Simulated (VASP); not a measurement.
# AlP in VASP: further runs

The runs below take AlP through single point, with PBE+D3(BJ).

All numbers are computed with VASP 6.6.1; they aren't measurements. Logs are shortened: lines on timing, memory, paths and dates and some standing lists are left out, and cuts for length are marked.

## Step 1: The cell of the first run

The cell holds a slab with vacuum, 4 atoms: a = 3.927 Å, b = 3.927 Å, c = 17.504 Å, α = 90.00°, β = 90.00°, γ = 120.00°.

## Step 2: Single point, PBE+D3(BJ) (layers slid over each other)

INCAR reads:

```
PREC = Accurate
ENCUT = 400
EDIFF = 1E-6
ISMEAR = 0
SIGMA = 0.05
LREAL = F
LASPH = T
NELM = 120
ALGO = Normal
ISIF = 2
LWAVE = F
LCHARG = F
LDIPOL = T
IDIPOL = 3
DIPOL = 0.5 0.5 0.409
GGA = PE
IVDW = 12
NBANDS = 16
GGA_COMPAT = F
NELMDL = -8
```

KPOINTS reads:

```
regular mesh
0
Gamma
  9 9 1
```

POSCAR reads:

```
AlP
1.0
    3.9268568308      0.0000000000      0.0000000000
   -1.9634284154      3.4007577725      0.0000000000
    0.0000000000      0.0000000000     17.5035491357
Al P
2 2
Direct
    0.3333333333      0.6666666667      0.2570907172
    0.4444444444      0.5555555556      0.5599878340
    0.6666666667      0.3333333333      0.2571921005
    0.7777777778      0.2222222222      0.5600892173
```

Potentials or basis: VASP PAW PBE potentials, release 64 (Al, P).

Started as:

```
$ cat potpaw_PBE.64/Al/POTCAR potpaw_PBE.64/P/POTCAR > POTCAR
$ mpirun -np 1 vasp_std > vasp.out
```

OUTCAR:

```text
PREC = Accurate
   ENCUT = 400
   EDIFF = 1E-6
   ISMEAR = 0
   LREAL = F
   LASPH = T
   NELM = 120
   ISIF = 2
   GGA = PE
   IVDW = 12
   NELMDL = -8
 IVDW          = 12

 ion  position               nearest neighbor table
   1  0.333  0.667  0.257-   3 2.27   3 2.27   3 2.27
   2  0.444  0.556  0.560-   4 2.27   4 2.27   4 2.27
   3  0.667  0.333  0.257-   1 2.27   1 2.27   1 2.27
   4  0.778  0.222  0.560-   2 2.27   2 2.27   2 2.27

  LATTYP: Found a hexagonal cell.
 ALAT       =     3.9268568308
 C/A-ratio  =     4.4573942697

  Lattice vectors:

 A1 = (   3.9268568308,   0.0000000000,   0.0000000000)
 A2 = (  -1.9634284154,   3.4007577725,   0.0000000000)
 A3 = (   0.0000000000,   0.0000000000,  17.5035491357)

Analysis of symmetry for initial positions (statically):
=====================================================================
 Subroutine PRICEL returns:
 Original cell was already a primitive cell.

 Routine SETGRP: Setting up the symmetry group for a
 hexagonal supercell.

 Subroutine GETGRP returns: Found  2 space group operations
 (whereof  2 operations were pure point group operations)
 out of a pool of 24 trial point group operations.

The static configuration has the point symmetry C_1h.

Analysis of symmetry for dynamics (positions and initial velocities):
=====================================================================
 Subroutine PRICEL returns:
 Original cell was already a primitive cell.

 Routine SETGRP: Setting up the symmetry group for a
 hexagonal supercell.

 Subroutine GETGRP returns: Found  2 space group operations
 (whereof  2 operations were pure point group operations)
 out of a pool of 24 trial point group operations.

The dynamic configuration has the point symmetry C_1h.

 Subroutine INISYM returns: Found  2 space group operations
 (whereof  2 operations are pure point group operations),
 and found     1 'primitive' translations

----------------------------------------------------------------------------------------

                                     Primitive cell

  volume of cell :     233.7475

  direct lattice vectors                    reciprocal lattice vectors
     3.926856831  0.000000000  0.000000000     0.254656598  0.147026055  0.000000000
    -1.963428415  3.400757772  0.000000000     0.000000000  0.294052110  0.000000000
     0.000000000  0.000000000 17.503549136     0.000000000  0.000000000  0.057131270

  length of vectors
     3.926856831  3.926856831 17.503549136     0.294052110  0.294052110  0.057131270

  position of ions in fractional coordinates (direct lattice)
     0.333333333  0.666666667  0.257090717
     0.444444444  0.555555556  0.559987834
     0.666666667  0.333333333  0.257192100
     0.777777778  0.222222222  0.560089217

  ion indices of the primitive-cell ions
   primitive index   ion index
                 1           1
                 2           2
                 3           3
                 4           4

----------------------------------------------------------------------------------------

 KPOINTS: regular mesh

Automatic generation of k-mesh.
 Grid dimensions read from file:
 generate k-points for:    9    9    1

 Generating k-lattice:

  Cartesian coordinates                     Fractional coordinates (reciprocal lattice)
     0.028295178  0.016336228  0.000000000     0.111111111  0.000000000  0.000000000
     0.000000000  0.032672457  0.000000000     0.000000000  0.111111111  0.000000000
     0.000000000  0.000000000  0.057131270     0.000000000  0.000000000  1.000000000

  Length of vectors
     0.032672457  0.032672457  0.057131270

  Shift w.r.t. Gamma in fractional coordinates (k-lattice)
     0.000000000  0.000000000  0.000000000

 Subroutine IBZKPT returns following result:
 ===========================================

 Found     25 irreducible k-points:

 Following reciprocal coordinates:
            Coordinates               Weight
  0.000000  0.000000  0.000000      1.000000
  0.111111  0.000000  0.000000      4.000000
 -0.111111  0.111111  0.000000      2.000000
  0.222222 -0.000000  0.000000      4.000000
 -0.222222  0.222222  0.000000      2.000000
  0.333333  0.000000  0.000000      4.000000
[... 16 lines left out ...]
 -0.222222 -0.444444  0.000000      4.000000
  0.444444  0.333333  0.000000      4.000000
   k-points           NKPTS =     25   k-points in BZ     NKDIM =     25   number of bands    NBANDS=     16
   number of dos      NEDOS =    301   number of ions     NIONS =      4
   total plane-waves  NPLWV =  94080
   dimension x,y,z NGX =    28 NGY =   28 NGZ =  120
   dimension x,y,z NGXF=    56 NGYF=   56 NGZF=  240
   ions per type =               2   2
   NGX,Y,Z   is equivalent  to a cutoff of  11.85, 11.85, 11.40 a.u.
   NGXF,Y,Z  is equivalent  to a cutoff of  23.71, 23.71, 22.79 a.u.
 SYSTEM =  unknown system
   PREC   = accura    normal or accurate (medium, high low for compatibility)
   ISTART =      0    job   : 0-new  1-cont  2-samecut
   ICHARG =      2    charge: 1-file 2-atom 10-const
   ISPIN  =      1    spin polarized calculation?
   LNONCOLLINEAR =      F non collinear calculations
   LSORBIT =      F    spin-orbit coupling
   LASPH  =      T    aspherical Exc in radial PAW
   ENCUT  =  400.0 eV  29.40 Ry    5.42 a.u.   6.40  6.40 28.54*2*pi/ulx,y,z
   NELM   =    120;   NELMIN=  2; NELMDL= -8     # of ELM steps
   EDIFF  = 0.1E-05   stopping-criterion for ELM
   LREAL  =      F    real-space projection
   EDIFFG = 0.1E-04   stopping-criterion for IOM
   NSW    =      0    number of steps for IOM
   IBRION =     -1    ionic relax: 0-MD 1-quasi-New 2-CG
   NFREE  =      0    steps in history (QN), initial steepest desc. (CG)
   ISIF   =      2    stress and relaxation
   ISYM   =      2    0-nonsym 1-usesym 2-fastsym
   POTIM  = 0.5000    time-step for ionic-motion
   TEBEG  =    0.0;   TEEND  =   0.0 temperature during run
   PSTRESS=    0.0 pullay stress
   NELECT =      16.0000    total number of electrons
   NUPDOWN=      -1.0000    fix difference up-down
   EMIN   =  10.00;   EMAX   =-10.00  energy-range for DOS
   EFERMI =   0.00;   METHOD = LEGACY
   ISMEAR =     0;   SIGMA  =   0.05  broadening in eV -4-tet -1-fermi 0-gaus
   EFERMI_NEDOS =   21; number of points for ismear=-14 and -15
   IALGO  =     38    algorithm
   IMIX   =      4    mixing-type and parameters
     AMIX     =   0.40;   BMIX     =  1.00
     AMIX_MAG =   1.60;   BMIX_MAG =  1.00
  volume/ion in A,a.u.               =      58.44       394.35
  Fermi-wavevector in a.u.,A,eV,Ry     =   0.669678  1.265507  6.101781  0.448468
  Thomas-Fermi vector in A             =   1.744965
   LORBIT       =      0    0 simple, 1 ext, 2 COOP (PROOUT), +10 PAW based schemes
   GGA     = PE    functional components
   LHFCALC =     F    Hartree Fock is set to
   AEXX    =    0.0000 exact exchange contribution
   IVDW    =    12    specifies the selected vdW correction
   LEPSILON=     F    determine dielectric tensor
   LRPA    =     F    only Hartree local field effects (RPA)
 non-spin polarized calculation
 Gauss-broadening in eV      SIGMA  =   0.05
  energy-cutoff  :      400.00
  volume of cell :      233.75
 maximum number of plane-waves:      4285
 NGX is ok and might be reduce to    28
   NGX = 13   NGY = 13   NGZ = 57

 dipolmoment           0.000000      0.000000     -0.000006 electrons x Angstroem

 number of electron      16.0000000 magnetization

 dipolmoment           0.000000      0.000000      0.001006 electrons x Angstroem

 Free energy of the ion-electron system (eV)
  ---------------------------------------------------
  ext. energy  EPLUGINS =         0.00000000
  ---------------------------------------------------
  free energy    TOTEN  =       -18.66380570 eV

  energy without entropy =      -18.66380570  energy(sigma->0) =      -18.66380570

 E-fermi :  -1.5615     XC(G=0):  -4.3399

 val. band max:       -1.7972692545   @ k =   0.3333   0.3333   0.0000
 cond. band min:       0.4067437922   @ k =   0.0000   0.0000   0.0000
 fundamental gap:      2.2040130467
 Fermi energy:        -1.5615236572

 k-point     1 :       0.0000    0.0000    0.0000
  band No.  band energies     occupation
      1     -12.4750      2.00000
      2     -12.4588      2.00000
      3      -3.8990      2.00000
      4      -3.6285      2.00000
      5      -2.7963      2.00000
      6      -2.7960      2.00000
[... 8 lines left out ...]
     15       2.7313      0.00000
     16       3.0321      0.00000

 k-point     2 :       0.1111    0.0000    0.0000
  band No.  band energies     occupation
      1     -12.3642      2.00000
      2     -12.3482      2.00000
      3      -3.7765      2.00000
      4      -3.5657      2.00000
      5      -3.5552      2.00000
      6      -3.5023      2.00000
[... 8 lines left out ...]
     15       3.1572      0.00000
     16       3.2221      0.00000

 k-point     3 :      -0.1111    0.1111    0.0000
  band No.  band energies     occupation
      1     -12.3642      2.00000
      2     -12.3482      2.00000
      3      -3.7765      2.00000
      4      -3.5667      2.00000
      5      -3.5540      2.00000
      6      -3.5022      2.00000
[... 8 lines left out ...]
     15       3.1603      0.00000
     16       3.2181      0.00000
[... 362 lines left out ...]
 k-point    23 :      -0.2222   -0.4444    0.0000
  band No.  band energies     occupation
      1     -11.0589      2.00000
      2     -11.0471      2.00000
      3      -6.8993      2.00000
      4      -6.8781      2.00000
      5      -4.9734      2.00000
      6      -4.9570      2.00000
[... 8 lines left out ...]
     15       4.4233      0.00000
     16       4.8704      0.00000

 k-point    24 :       0.4444    0.3333    0.0000
  band No.  band energies     occupation
      1     -11.0587      2.00000
      2     -11.0473      2.00000
      3      -6.8985      2.00000
      4      -6.8786      2.00000
      5      -4.9737      2.00000
      6      -4.9569      2.00000
[... 8 lines left out ...]
     15       4.4310      0.00000
     16       4.8285      0.00000

 [... further k-points ...]

------------------------ aborting loop because EDIFF is reached ----------------------------------------

 vacuum level on the upper side and lower side of the slab       (xc-potential included)        -0.184        -0.196

 Edisp (eV)   -0.57370

 E8    (eV) :    -0.2420

  FORCE on cell =-STRESS in cart. coord.  units (eV):
  Direction    XX          YY          ZZ          XY          YZ          ZX
  --------------------------------------------------------------------------------------
  -------------------------------------------------------------------------------------
  Total      -0.13648    -0.14115    -0.28459    -0.00404    -0.01784     0.03090
  in kB      -0.93550    -0.96750    -1.95067    -0.02771    -0.12229     0.21181
  external pressure =       -1.28 kB  Pullay stress =        0.00 kB

 VOLUME and BASIS-vectors are now :
 -----------------------------------------------------------------------------
  energy-cutoff  :      400.00
  volume of cell :      233.75
      direct lattice vectors                 reciprocal lattice vectors
     3.926856831  0.000000000  0.000000000     0.254656598  0.147026055  0.000000000
    -1.963428415  3.400757772  0.000000000     0.000000000  0.294052110  0.000000000
     0.000000000  0.000000000 17.503549136     0.000000000  0.000000000  0.057131270

 POSITION                                       TOTAL-FORCE (eV/Angst)
 -----------------------------------------------------------------------------------
     -0.00000      2.26717      4.50000         0.000841     -0.000486      0.025319
      0.65448      1.88931      9.80177         0.001053     -0.000608     -0.025526
      1.96343      1.13359      4.50177        -0.006624      0.003825      0.023421
      2.61790      0.75572      9.80355         0.004730     -0.002731     -0.023214
 -----------------------------------------------------------------------------------
    total drift:                                0.000028     -0.000016     -0.000082

  FREE ENERGIE OF THE ION-ELECTRON SYSTEM (eV)
  ---------------------------------------------------
  free  energy   TOTEN  =       -19.2375081697 eV

  energy  without entropy=      -19.2375081697  energy(sigma->0) =      -19.23750817

 vacuum level on the upper side and lower side of the slab         3.340         3.328
```

Run time: 3 min. Hardware: 1 thread of Intel Xeon (Emerald Rapids), shared host; peak memory 0.31 GiB.

Results:

```
Free energy                : -19.2375 eV
Largest force              : 0.026 eV/Å
Band gap on the k mesh     : 2.20 eV (least direct gap 2.44 eV)
Dispersion energy per atom : -0.143 eV
```

Forces on the atoms (eV/Å):
```
Al   0.001  0.000  0.025
Al   0.001 -0.001 -0.026
P   -0.007  0.004  0.023
P    0.005 -0.003 -0.023
```

Levels at points of the mesh, in eV from the valence-band top:
| k point | band 6 | band 7 | band 8 | band 9 | band 10 | band 11 |
| --- | --- | --- | --- | --- | --- | --- |
| (0.00, 0.00, 0.00) | -1.00 | -0.99 | -0.99 | 2.20 | 2.47 | 4.28 |

Caveat: the cell differs from its parent crystal (layers slid over each other).

## Step 3: Single point, PBE+D3(BJ) (layers slid over each other)

INCAR reads:

```
PREC = Accurate ; ENCUT = 400
EDIFF = 1E-6 ; ISMEAR = 0
SIGMA = 0.05 ; LREAL = F
LASPH = T ; NELM = 120
ALGO = Normal ; ISIF = 2
LWAVE = F ; LCHARG = F
LDIPOL = T ; IDIPOL = 3
DIPOL = 0.5 0.5 0.372 ; GGA = PE
IVDW = 12 ; NBANDS = 16
GGA_COMPAT = F ; NELMDL = -8
```

KPOINTS is that of step 2.

POSCAR reads:

```
AlP
1.0
    3.9268568308      0.0000000000      0.0000000000
   -1.9634284154      3.4007577725      0.0000000000
    0.0000000000      0.0000000000     17.5035491357
Al P
2 2
Direct
    0.3333333333      0.6666666667      0.2570907172
    1.1111111111     -0.1111111111      0.4868598078
    0.6666666667      0.3333333333      0.2571921005
    1.4444444444     -0.4444444444      0.4869611911
```

Potentials or basis: VASP PAW PBE potentials, release 64 (Al, P).

Started as:

```
$ cat potpaw_PBE.64/Al/POTCAR potpaw_PBE.64/P/POTCAR > POTCAR
$ mpirun -np 1 vasp_std > vasp.out
```

OUTCAR:

```text
PREC = Accurate
   ENCUT = 400
   EDIFF = 1E-6
   ISMEAR = 0
   LREAL = F
   LASPH = T
   NELM = 120
   ISIF = 2
   GGA = PE
   IVDW = 12
   NELMDL = -8
 IVDW          = 12

 ion  position               nearest neighbor table
   1  0.333  0.667  0.257-   3 2.27   3 2.27   3 2.27
   2  0.111  0.889  0.487-   4 2.27   4 2.27   4 2.27
   3  0.667  0.333  0.257-   1 2.27   1 2.27   1 2.27
   4  0.444  0.556  0.487-   2 2.27   2 2.27   2 2.27

  LATTYP: Found a hexagonal cell.
 ALAT       =     3.9268568308
 C/A-ratio  =     4.4573942697

  Lattice vectors:

 A1 = (   3.9268568308,   0.0000000000,   0.0000000000)
 A2 = (  -1.9634284154,   3.4007577725,   0.0000000000)
 A3 = (   0.0000000000,   0.0000000000,  17.5035491357)

Analysis of symmetry for initial positions (statically):
=====================================================================
 Subroutine PRICEL returns:
 Original cell was already a primitive cell.

 Routine SETGRP: Setting up the symmetry group for a
 hexagonal supercell.

 Subroutine GETGRP returns: Found  2 space group operations
 (whereof  2 operations were pure point group operations)
[... 178 lines left out ...]
  band No.  band energies     occupation
      1     -12.6038      2.00000
      2     -12.3750      2.00000
      3      -4.3462      2.00000
      4      -3.2170      2.00000
      5      -2.9005      2.00000
      6      -2.9000      2.00000
[... 433 lines left out ...]
      3      -7.0032      2.00000
      4      -6.8174      2.00000
      5      -5.0876      2.00000
      6      -4.8921      2.00000
[... 8 lines left out ...]
     15       4.6501      0.00000
     16       4.8720      0.00000

 [... further k-points ...]

------------------------ aborting loop because EDIFF is reached ----------------------------------------

 vacuum level on the upper side and lower side of the slab       (xc-potential included)        -0.221        -0.047

 Edisp (eV)   -0.68415

 E8    (eV) :    -0.2911

  FORCE on cell =-STRESS in cart. coord.  units (eV):
  Direction    XX          YY          ZZ          XY          YZ          ZX
  --------------------------------------------------------------------------------------
  -------------------------------------------------------------------------------------
  Total      -0.09324    -0.19072    -0.54578    -0.08442     0.15982    -0.27681
  in kB      -0.63912    -1.30726    -3.74092    -0.57862     1.09543    -1.89733
  external pressure =       -1.90 kB  Pullay stress =        0.00 kB

 VOLUME and BASIS-vectors are now :
 -----------------------------------------------------------------------------
  energy-cutoff  :      400.00
  volume of cell :      233.75
      direct lattice vectors                 reciprocal lattice vectors
     3.926856831  0.000000000  0.000000000     0.254656598  0.147026055  0.000000000
    -1.963428415  3.400757772  0.000000000     0.000000000  0.294052110  0.000000000
     0.000000000  0.000000000 17.503549136     0.000000000  0.000000000  0.057131270

 POSITION                                       TOTAL-FORCE (eV/Angst)
 -----------------------------------------------------------------------------------
     -0.00000      2.26717      4.50000         0.008396     -0.004848      0.135280
     -1.30895      3.02290      8.52177         0.031615     -0.018253     -0.097248
      1.96343      1.13359      4.50177         0.060368     -0.034854     -0.004663
      0.65448      1.88931      8.52355        -0.100380      0.057954     -0.033369
 -----------------------------------------------------------------------------------
    total drift:                                0.000164     -0.000095     -0.000254

  FREE ENERGIE OF THE ION-ELECTRON SYSTEM (eV)
  ---------------------------------------------------
  free  energy   TOTEN  =       -19.3714814319 eV

  energy  without entropy=      -19.3714814319  energy(sigma->0) =      -19.37148143

 vacuum level on the upper side and lower side of the slab         3.301         3.482
```

OSZICAR:

```text
N       E                     dE             d eps       ncg     rms          rms(c)
DAV:   1     0.601378971202E+02    0.60138E+02   -0.42992E+03   800   0.577E+02
DAV:   2    -0.126023830239E+02   -0.72740E+02   -0.65479E+02  1136   0.115E+02
DAV:   3    -0.197232264678E+02   -0.71208E+01   -0.70483E+01  1152   0.379E+01
DAV:   4    -0.199462272333E+02   -0.22300E+00   -0.22283E+00  1072   0.842E+00
[... 15 lines left out ...]
DAV:  20    -0.186872935116E+02   -0.99818E-04   -0.64058E-06  1024   0.843E-03    0.510E-03
DAV:  21    -0.186873199011E+02   -0.26389E-04   -0.11600E-06   992   0.384E-03    0.185E-03
DAV:  22    -0.186873263285E+02   -0.64275E-05   -0.26923E-07   880   0.184E-03    0.112E-03
DAV:  23    -0.186873279105E+02   -0.15819E-05   -0.14626E-07   848   0.133E-03    0.252E-04
DAV:  24    -0.186873280100E+02   -0.99574E-07   -0.17566E-08   936   0.657E-04
   1 F= -.19371481E+02 E0= -.19371481E+02  d E =-.473352E-13
```

Run time: 2.2 min. Hardware: 1 thread of Intel Xeon 8481C, shared host; peak memory 0.31 GiB.

What came out:

| Item | Value |
| --- | --- |
| Free energy | -19.3715 eV |
| Largest force | 0.136 eV/Å |
| Band gap on the k mesh | 2.02 eV (least direct gap 2.16 eV) |
| Dispersion energy per atom | -0.171 eV |

Forces in eV/Å, atoms in the order of the input:
```
Al   0.008 -0.005  0.135
Al   0.032 -0.018 -0.097
P    0.060 -0.035 -0.005
P   -0.100  0.058 -0.033
```

Levels at points of the mesh, in eV from the valence-band top:
| k point | band 5 | band 6 | band 7 | band 8 | band 9 | band 10 | band 11 | band 12 |
| --- | --- | --- | --- | --- | --- | --- | --- | --- |
| (0.00, 0.00, 0.00) | -1.17 | -1.17 | -1.00 | -0.99 | 2.08 | 2.54 | 4.32 | 4.34 |

Caveat: the cell differs from its parent crystal (layers slid over each other).

(Part 1 of 2 ends here.)
